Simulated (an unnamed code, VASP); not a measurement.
## One calculation of NaHF2, two programs

```
CELL_PARAMETERS angstrom
1.72514 0.98827 4.57044
-1.75304 0.99697 4.57913
-0.00642 -2.01957 4.58232
ATOMIC_POSITIONS crystal
Na 0.00000 0.00000 0.00000
H 0.50000 0.50000 0.50000
F 0.41842 0.41692 0.41512
F 0.58158 0.58308 0.58488
```

Change from the starting cell: equal xy, yz and zx engineering shears of -0.5 %.

Alike in both runs: functional PBEsol; k mesh 8 × 8 × 8; no spin polarisation.

The unnamed code relaxed the structure, and its values are those at the end. VASP's run is a single point on that final structure, the one shown.

|  | VASP | unnamed code |
| --- | --- | --- |
| version | VASP 6.6.1 | unnamed code |
| potentials or method | VASP PAW PBE potentials, release 64 (Na_pv, H, F), cutoff 520 eV | all-electron LAPW, scalar-relativistic |
| occupations | gaussian, width 0.01 eV | fixed |

```csv
,VASP,unnamed code,unnamed code less VASP
gap on the k mesh at the Fermi level (eV),6.88,6.89,+0.016
pressure (GPa),0.0,0.0,+0.06
rms of the force components (eV/Å),0.023,0.000,-0.0225
```

VASP's potentials were made for PBE, not for PBEsol. The unnamed code ran all-electron here, and VASP with PAW potentials.

Cost of the runs:

- unnamed code: 6.7 min of wall time on 2 threads of an Arm Neoverse V1, started by `dft run input.yaml --threads 2 --pin off --max-ram 6144MiB --backend cpu --events-out ev --progress --plain --runs-dir out`.

Each time is that of a single run on a shared host, so it is rough. The unnamed code's time covers its whole relaxation, of 4 steps. The unnamed code was a development build. These times show the scale of the cost.
